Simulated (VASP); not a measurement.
# SnSe2 (R-3m) in VASP: further runs

SnSe2 is run at these levels: LDA, r2SCAN, r2SCAN+rVV10, PBE; tasks: single point.

Program: VASP 6.6.1. These are calculated values, not measurements. Logs are shortened: lines on timing, memory, paths and dates and some standing lists are left out, and cuts for length are marked.

## (1) The cell of the first run

Symmetry: R-3m, No. 166, trigonal system. The conventional cell has a = 3.825 Å, b = 3.825 Å, c = 19.005 Å, α = 90.00°, β = 90.00°, γ = 120.00°. Within 3.6 Å of Sn (site symmetry -3m) lie 6 Se at 2.71 Å. Within 3.6 Å of Se (site symmetry 3m) lie 3 Sn at 2.71 Å.

## (2) Single point, LDA

File INCAR:

```
SYSTEM = SnSe2
PREC = Accurate ; ENCUT = 500
EDIFF = 1E-6 ; ISMEAR = 0
SIGMA = 0.01 ; LREAL = .FALSE.
LASPH = .TRUE. ; NELM = 120
ALGO = Normal ; ISIF = 2
LWAVE = .FALSE. ; LCHARG = .FALSE.
NBANDS = 20 ; GGA_COMPAT = .FALSE.
```

File KPOINTS:

```
Automatic mesh
0
G
  4 4 4
  0 0 0
```

File POSCAR:

```
SnSe2
1.0
    1.9122916090      1.1040620752      6.3350940106
   -1.9122916090      1.1040620752      6.3350940106
    0.0000000000     -2.2081241505      6.3350940106
Sn Se
1 2
Direct
    0.0000000000      0.0000000000      0.0000000000
    0.2505568934      0.2505568934      0.2505568934
    0.7494431066      0.7494431066      0.7494431066
```

Potentials or basis: VASP PAW LDA potentials, release 64 (Sn_d, Se).

Command:

```sh
$ cat potpaw_LDA.64/Sn_d/POTCAR potpaw_LDA.64/Se/POTCAR > POTCAR
$ mpirun -np 1 vasp_std > vasp.out
```

OUTCAR:

```text
SYSTEM = SnSe2
   PREC = Accurate
   ENCUT = 500
   EDIFF = 1E-6
   ISMEAR = 0
   LREAL = .FALSE.
   LASPH = .TRUE.
   NELM = 120
   ISIF = 2

 ion  position               nearest neighbor table
   1  0.000  0.000  0.000-   3 2.71   3 2.71   2 2.71   2 2.71   3 2.71   2 2.71
   2  0.251  0.251  0.251-   1 2.71   1 2.71   1 2.71
   3  0.749  0.749  0.749-   1 2.71   1 2.71   1 2.71

  LATTYP: Found a trigonal (rhomboedric) cell.
 ALAT       =     6.7088917406
 COS(alpha) =     0.8375062480

  Lattice vectors:

 A1 = (   1.9122916090,   1.1040620752,   6.3350940106)
 A2 = (  -1.9122916090,   1.1040620752,   6.3350940106)
 A3 = (   0.0000000000,  -2.2081241505,   6.3350940106)

Analysis of symmetry for initial positions (statically):
=====================================================================
 Subroutine PRICEL returns:
 Original cell was already a primitive cell.

 Routine SETGRP: Setting up the symmetry group for a
 trigonal (rhombohedral) supercell.

 Subroutine GETGRP returns: Found 12 space group operations
 (whereof 12 operations were pure point group operations)
 out of a pool of 12 trial point group operations.

The static configuration has the point symmetry D_3d.

Analysis of symmetry for dynamics (positions and initial velocities):
=====================================================================
 Subroutine PRICEL returns:
 Original cell was already a primitive cell.

 Routine SETGRP: Setting up the symmetry group for a
 trigonal (rhombohedral) supercell.

 Subroutine GETGRP returns: Found 12 space group operations
 (whereof 12 operations were pure point group operations)
 out of a pool of 12 trial point group operations.

The dynamic configuration has the point symmetry D_3d.

 Subroutine INISYM returns: Found 12 space group operations
 (whereof 12 operations are pure point group operations),
 and found     1 'primitive' translations

----------------------------------------------------------------------------------------

                                     Primitive cell

  volume of cell :      80.2513

  direct lattice vectors                    reciprocal lattice vectors
     1.912291609  1.104062075  6.335094011     0.261466399  0.150957696  0.052616951
    -1.912291609  1.104062075  6.335094011    -0.261466399  0.150957696  0.052616951
     0.000000000 -2.208124151  6.335094011     0.000000000 -0.301915391  0.052616951

  length of vectors
     6.708891741  6.708891741  6.708891741     0.306466062  0.306466062  0.306466062

  position of ions in fractional coordinates (direct lattice)
     0.000000000  0.000000000  0.000000000
     0.250556893  0.250556893  0.250556893
     0.749443107  0.749443107  0.749443107

  ion indices of the primitive-cell ions
   primitive index   ion index
                 1           1
                 2           2
                 3           3

----------------------------------------------------------------------------------------

 KPOINTS: Automatic mesh

Automatic generation of k-mesh.
 Grid dimensions read from file:
 generate k-points for:    4    4    4

 Generating k-lattice:

  Cartesian coordinates                     Fractional coordinates (reciprocal lattice)
     0.065366600  0.037739424  0.013154238     0.250000000 -0.000000000  0.000000000
    -0.065366600  0.037739424  0.013154238    -0.000000000  0.250000000  0.000000000
     0.000000000 -0.075478848  0.013154238    -0.000000000 -0.000000000  0.250000000

  Length of vectors
     0.076616515  0.076616515  0.076616515

  Shift w.r.t. Gamma in fractional coordinates (k-lattice)
     0.000000000  0.000000000  0.000000000

 Subroutine IBZKPT returns following result:
 ===========================================

 Found     13 irreducible k-points:

 Following reciprocal coordinates:
            Coordinates               Weight
  0.000000  0.000000  0.000000      1.000000
  0.250000  0.000000  0.000000      6.000000
  0.500000  0.000000  0.000000      3.000000
  0.250000  0.250000  0.000000      6.000000
  0.500000  0.250000  0.000000     12.000000
 -0.250000  0.250000  0.000000      6.000000
  0.500000  0.500000  0.000000      3.000000
  0.250000  0.250000  0.250000      2.000000
  0.500000  0.250000  0.250000      6.000000
 -0.250000  0.250000  0.250000      6.000000
  0.500000  0.500000  0.250000      6.000000
 -0.250000  0.500000  0.250000      6.000000
  0.500000  0.500000  0.500000      1.000000
   k-points           NKPTS =     13   k-points in BZ     NKDIM =     13   number of bands    NBANDS=     20
   number of dos      NEDOS =    301   number of ions     NIONS =      3
   total plane-waves  NPLWV = 125000
   dimension x,y,z NGX =    50 NGY =   50 NGZ =   50
   dimension x,y,z NGXF=   100 NGYF=  100 NGZF=  100
   ions per type =               1   2
   NGX,Y,Z   is equivalent  to a cutoff of  12.39, 12.39, 12.39 a.u.
   NGXF,Y,Z  is equivalent  to a cutoff of  24.78, 24.78, 24.78 a.u.
 SYSTEM =  SnSe2
   PREC   = accura    normal or accurate (medium, high low for compatibility)
   ISTART =      0    job   : 0-new  1-cont  2-samecut
   ICHARG =      2    charge: 1-file 2-atom 10-const
   ISPIN  =      1    spin polarized calculation?
   LNONCOLLINEAR =      F non collinear calculations
   LSORBIT =      F    spin-orbit coupling
   LASPH  =      T    aspherical Exc in radial PAW
   ENCUT  =  500.0 eV  36.75 Ry    6.06 a.u.  12.23 12.23 12.23*2*pi/ulx,y,z
   NELM   =    120;   NELMIN=  2; NELMDL= -5     # of ELM steps
   EDIFF  = 0.1E-05   stopping-criterion for ELM
   LREAL  =      F    real-space projection
   EDIFFG = 0.1E-04   stopping-criterion for IOM
   NSW    =      0    number of steps for IOM
   IBRION =     -1    ionic relax: 0-MD 1-quasi-New 2-CG
   NFREE  =      0    steps in history (QN), initial steepest desc. (CG)
   ISIF   =      2    stress and relaxation
   ISYM   =      2    0-nonsym 1-usesym 2-fastsym
   POTIM  = 0.5000    time-step for ionic-motion
   TEBEG  =    0.0;   TEEND  =   0.0 temperature during run
   PSTRESS=    0.0 pullay stress
   NELECT =      26.0000    total number of electrons
   NUPDOWN=      -1.0000    fix difference up-down
   EMIN   =  10.00;   EMAX   =-10.00  energy-range for DOS
   EFERMI =   0.00;   METHOD = LEGACY
   ISMEAR =     0;   SIGMA  =   0.01  broadening in eV -4-tet -1-fermi 0-gaus
   EFERMI_NEDOS =   21; number of points for ismear=-14 and -15
   IALGO  =     38    algorithm
   IMIX   =      4    mixing-type and parameters
     AMIX     =   0.40;   BMIX     =  1.00
     AMIX_MAG =   1.60;   BMIX_MAG =  1.00
  volume/ion in A,a.u.               =      26.75       180.52
  Fermi-wavevector in a.u.,A,eV,Ry     =   1.124386  2.124781 17.201072  1.264243
  Thomas-Fermi vector in A             =   2.261057
   LORBIT       =      0    0 simple, 1 ext, 2 COOP (PROOUT), +10 PAW based schemes
   GGA     = CA    functional components
   LHFCALC =     F    Hartree Fock is set to
   AEXX    =    0.0000 exact exchange contribution
   IVDW    =     0    specifies the selected vdW correction
   LEPSILON=     F    determine dielectric tensor
   LRPA    =     F    only Hartree local field effects (RPA)
 non-spin polarized calculation
 Gauss-broadening in eV      SIGMA  =   0.01
  energy-cutoff  :      500.00
  volume of cell :       80.25
 maximum number of plane-waves:      2057
 NGX is ok and might be reduce to    50

 number of electron      26.0000004 magnetization

 Free energy of the ion-electron system (eV)
  ---------------------------------------------------
  ext. energy  EPLUGINS =         0.00000000
  ---------------------------------------------------
  free energy    TOTEN  =       -13.61905537 eV

  energy without entropy =      -13.61905537  energy(sigma->0) =      -13.61905537

 E-fermi :   3.7027     XC(G=0):  -9.5935

 val. band max:        3.6268826393   @ k =   0.5000   0.5000   0.2500
 cond. band min:       3.8796090910   @ k =   0.5000   0.5000   0.0000
 fundamental gap:      0.2527264517
 Fermi energy:         3.7026663643

 k-point     1 :       0.0000    0.0000    0.0000
  band No.  band energies     occupation
      1     -17.4705      2.00000
      2     -17.4705      2.00000
      3     -17.4377      2.00000
      4     -17.4231      2.00000
      5     -17.4231      2.00000
      6     -10.0819      2.00000
[... 12 lines left out ...]
     19      12.2042      0.00000
     20      12.2042      0.00000

 k-point     2 :       0.2500    0.0000    0.0000
  band No.  band energies     occupation
      1     -17.4965      2.00000
      2     -17.4567      2.00000
      3     -17.4360      2.00000
      4     -17.4195      2.00000
      5     -17.4157      2.00000
      6      -9.4889      2.00000
[... 12 lines left out ...]
     19      11.9428      0.00000
     20      13.1333      0.00000

 k-point     3 :       0.5000    0.0000    0.0000
  band No.  band energies     occupation
      1     -17.5252      2.00000
      2     -17.4525      2.00000
      3     -17.4452      2.00000
      4     -17.4020      2.00000
      5     -17.3983      2.00000
      6      -8.4128      2.00000
[... 12 lines left out ...]
     19      12.4699      0.00000
     20      13.4574      0.00000

 k-point     4 :       0.2500    0.2500    0.0000
  band No.  band energies     occupation
      1     -17.4965      2.00000
      2     -17.4567      2.00000
      3     -17.4359      2.00000
      4     -17.4195      2.00000
      5     -17.4156      2.00000
      6      -9.4715      2.00000
[... 176 lines left out ...]
 k-point    12 :      -0.2500    0.5000    0.2500
  band No.  band energies     occupation
      1     -17.5044      2.00000
      2     -17.4696      2.00000
      3     -17.4306      2.00000
      4     -17.4184      2.00000
      5     -17.4008      2.00000
      6      -8.4893      2.00000
[... 12 lines left out ...]
     19      11.1104      0.00000
     20      13.7747      0.00000

 k-point    13 :       0.5000    0.5000    0.5000
  band No.  band energies     occupation
      1     -17.4705      2.00000
      2     -17.4705      2.00000
      3     -17.4376      2.00000
      4     -17.4231      2.00000
      5     -17.4231      2.00000
      6      -9.9331      2.00000
[... 12 lines left out ...]
     19      12.4057      0.00000
     20      12.5210      0.00000

------------------------ aborting loop because EDIFF is reached ----------------------------------------

  FORCE on cell =-STRESS in cart. coord.  units (eV):
  Direction    XX          YY          ZZ          XY          YZ          ZX
  --------------------------------------------------------------------------------------
  -------------------------------------------------------------------------------------
  Total       -0.3378887     -0.3378887     -0.7860133      0.0000000      0.0000000      0.0000000
  in kB       -6.7457820     -6.7457820    -15.6923700      0.0000000      0.0000000      0.0000000
  external PRESSURE =      -9.7279780 kB  Pullay stress =       0.0000000 kB

 VOLUME and BASIS-vectors are now :
 -----------------------------------------------------------------------------
  energy-cutoff  :      500.00
  volume of cell :       80.25
      direct lattice vectors                 reciprocal lattice vectors
     1.912291609  1.104062075  6.335094011     0.261466399  0.150957696  0.052616951
    -1.912291609  1.104062075  6.335094011    -0.261466399  0.150957696  0.052616951
     0.000000000 -2.208124151  6.335094011     0.000000000 -0.301915391  0.052616951

 POSITION                                       TOTAL-FORCE (eV/Angst)
 -----------------------------------------------------------------------------------
      0.00000      0.00000      0.00000        -0.000000      0.000000     -0.000000
      0.00000     -0.00000      4.76190         0.000000     -0.000000      0.093410
      0.00000     -0.00000     14.24338         0.000000      0.000000     -0.093410
 -----------------------------------------------------------------------------------
    total drift:                                0.000000      0.000000      0.000000

  FREE ENERGIE OF THE ION-ELECTRON SYSTEM (eV)
  ---------------------------------------------------
  free  energy   TOTEN  =       -13.6190553737 eV

  energy  without entropy=      -13.6190553737  energy(sigma->0) =      -13.61905537
```

Run time: 74 s. Hardware: 1 thread of Intel Xeon 8481C, shared host; peak memory 0.26 GiB.

Results:

```
Free energy            : -13.6191 eV
Pressure               : -1.0 GPa
Largest force          : 0.093 eV/Å
Band gap on the k mesh : 0.25 eV (least direct gap 0.38 eV)
```

Forces on the atoms (eV/Å):
```
Sn   0.000  0.000  0.000
Se   0.000  0.000  0.093
Se   0.000  0.000 -0.093
```

Caveat: the k points lie up to 0.48 Å⁻¹ apart; semilocal functionals underestimate gaps, and a narrow one can read as zero; spin-orbit coupling is left out, which moves the levels of the heavy elements. A k mesh can miss the band edges.

## (3) Single point, LDA

File INCAR:

```
SYSTEM = SnSe2
ALGO = Normal
EDIFF = 1E-6
ENCUT = 500
GGA_COMPAT = .False.
ISIF = 2
ISMEAR = 0
LASPH = .True.
LCHARG = .True.
LELF = .True.
LREAL = .False.
LVHAR = .True.
LWAVE = .False.
NBANDS = 20
NELM = 120
PREC = Accurate
SIGMA = 0.01
```

File KPOINTS:

```
k-points
0
Gamma
  6 6 6
  0 0 0
```

POSCAR is that of step 2.

Potentials or basis: VASP PAW LDA potentials, release 64 (Sn_d, Se).

Command:

```sh
$ cat potpaw_LDA.64/Sn_d/POTCAR potpaw_LDA.64/Se/POTCAR > POTCAR
$ mpirun -np 1 vasp_std > vasp.out
```

Wall time 99 s (1 thread of Intel Xeon (Emerald Rapids), shared host); peak memory 0.29 GiB.

The run converged. Its results:

```
Free energy            : -13.7231 eV
Pressure               : -1.3 GPa
Largest force          : 0.050 eV/Å
Band gap on the k mesh : 0.15 eV (least direct gap 0.39 eV)
```

Forces in eV/Å, atoms in the order of the input:
```
Sn   0.000  0.000  0.000
Se   0.000  0.000  0.050
Se   0.000  0.000 -0.050
```

Stress tensor (GPa, compression positive):
```
-1.42  0.00  0.00
 0.00 -1.42  0.00
 0.00  0.00 -1.18
```

Levels at points of the mesh, in eV from the valence-band top:
```csv
k point,band 10,band 11,band 12,band 13,band 14,band 15,band 16,band 17
"(0.00, 0.00, 0.00)",-0.58,-0.29,-0.29,-0.25,0.79,2.84,4.35,4.35
"(0.50, 0.00, 0.00)",-2.67,-2.36,-1.47,-0.64,1.00,3.75,5.97,6.07
"(0.50, 0.50, 0.00)",-2.50,-2.25,-0.31,-0.24,0.15,3.53,4.93,5.26
"(0.50, 0.50, 0.50)",-0.71,-0.71,-0.16,-0.16,2.27,2.83,4.43,4.43
```

Caveat: semilocal functionals underestimate gaps, and a narrow one can read as zero; spin-orbit coupling is left out, which moves the levels of the heavy elements. A k mesh can miss the band edges.

## (4) Single point, r2SCAN

POSCAR is that of step 3.

File INCAR.step1:

```
SYSTEM = SnSe2
PREC     = Accurate       ! precision mode
ENCUT    = 550            ! plane-wave cutoff, eV
ISMEAR   = 1              ! smearing method
SIGMA    = 0.0809         ! smearing width, eV
LREAL    = .FALSE.        ! projectors in reciprocal space
LASPH    = .TRUE.         ! aspherical terms in the spheres
NELM     = 120            ! most SCF steps
NBANDS   = 20             ! bands
GGA      = PE             ! functional
ALGO     = Normal         ! electronic algorithm
EDIFF    = 1E-5           ! SCF threshold, eV
LWAVE    = .TRUE.         ! write WAVECAR
LCHARG   = .FALSE.        ! write CHGCAR
GGA_COMPAT= .FALSE.
```

File INCAR.step2:

```
SYSTEM = SnSe2
PREC     = Accurate       ! precision mode
ENCUT    = 550            ! plane-wave cutoff, eV
EDIFF    = 1E-6           ! SCF threshold, eV
ISMEAR   = 1              ! smearing method
SIGMA    = 0.0809         ! smearing width, eV
LREAL    = .FALSE.        ! projectors in reciprocal space
LASPH    = .TRUE.         ! aspherical terms in the spheres
NELM     = 120            ! most SCF steps
ALGO     = Normal         ! electronic algorithm
ISIF     = 2              ! what is computed and relaxed
LWAVE    = .FALSE.        ! write WAVECAR
LCHARG   = .FALSE.        ! write CHGCAR
METAGGA  = R2SCAN         ! meta-GGA
LMIXTAU  = .TRUE.       
NBANDS   = 20             ! bands
ISTART   = 1            
GGA_COMPAT= .FALSE.
```

File KPOINTS:

```
regular mesh
0
G
  6 6 6
  0 0 0
```

Potentials or basis: VASP PAW PBE potentials, release 64 (Sn_d, Se).

Command:

```sh
$ cat potpaw_PBE.64/Sn_d/POTCAR potpaw_PBE.64/Se/POTCAR > POTCAR
$ cp INCAR.step1 INCAR
$ mpirun -np 1 vasp_std > vasp.out
$ cp INCAR.step2 INCAR
$ mpirun -np 1 vasp_std > vasp.out
```

Wall time 8.4 min (1 thread of Intel Xeon 8481C, shared host); peak memory 0.45 GiB.

It converged, with:

* Free energy: -54.6080 eV
* Pressure: 1.0 GPa
* Largest force: 0.023 eV/Å
* Band gap on the k mesh: 0.58 eV (least direct gap 0.82 eV)

Forces on the atoms (eV/Å):
```
Sn   0.000  0.000  0.000
Se   0.000  0.000  0.023
Se   0.000  0.000 -0.023
```

Stress tensor (GPa, compression positive):
```
1.06 0.00 0.00
0.00 1.06 0.00
0.00 0.00 0.84
```

Levels at points of the mesh, in eV from the valence-band top:
| k point | band 11 | band 12 | band 13 | band 14 | band 15 | band 16 |
| --- | --- | --- | --- | --- | --- | --- |
| (0.00, 0.00, 0.00) | -0.30 | -0.30 | -0.24 | 1.43 | 3.52 | 4.88 |
| (0.50, 0.00, 0.00) | -2.39 | -1.43 | -0.64 | 1.40 | 4.39 | 6.57 |
| (0.50, 0.50, 0.00) | -2.25 | -0.31 | -0.24 | 0.58 | 4.24 | 5.55 |
| (0.50, 0.50, 0.50) | -0.71 | -0.17 | -0.17 | 2.78 | 3.56 | 4.96 |

Caveat: semilocal functionals underestimate gaps, and a narrow one can read as zero; the PAW data sets were made with another functional, which shifts forces and pressure a little; spin-orbit coupling is left out, which moves the levels of the heavy elements. A k mesh can miss the band edges.

(Continued in part 2 of 2.)
